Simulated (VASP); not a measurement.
A run of VASP 6.6.1 is set up as follows.

INCAR

```
PREC = Accurate ; ENCUT = 500
EDIFF = 1E-6 ; ISMEAR = -1
SIGMA = 0.05 ; LREAL = F
LASPH = T ; NELM = 120
ALGO = Normal ; ISIF = 2
LWAVE = F ; LCHARG = F
GGA = PS ; NBANDS = 22
GGA_COMPAT = F
```

Contents of KPOINTS:

```
regular mesh
0
Gamma
  6 6 6
```

Contents of POSCAR:

```
GaSb3
1.0
    0.0000000000      3.7684700319      3.6559831000
    3.7684700319      0.0000000000      3.6559831000
    3.7684700319      3.7684700319      0.0000000000
Sb Ga
3 1
Direct
    0.5000000000      0.5000000000      0.5000000000
    0.7500000000      0.7500000000      0.7500000000
    0.2500000000      0.2500000000      0.2500000000
    0.0000000000      0.0000000000      0.0000000000
```

Potentials or basis: VASP PAW PBE potentials, release 64 (Sb, Ga_d).

Run with:

```console
$ cat potpaw_PBE.64/Sb/POTCAR potpaw_PBE.64/Ga_d/POTCAR > POTCAR
$ mpirun -np 1 vasp_std > vasp.out
```

Question: Estimate the pressure.

Answer: -3.4 GPa.

Question: What does it give for the band gap on the k mesh?

Answer: Zero (bands 14 and 15 overlap by 3.89 eV).

Stress tensor (GPa, compression positive):
```
-3.36  0.00  0.00
 0.00 -3.36  0.00
 0.00  0.00 -3.50
```

Caveat: the cell stands under tension; the PAW data sets were made with another functional, which shifts forces and pressure a little; spin-orbit coupling is left out, which moves the levels of the heavy elements.

Cost: the PBEsol single point behind this (4 atoms in its input) took 55 s of wall time on one MPI rank of Intel Xeon 8259CL. The host was shared with other jobs, which can slow a run.
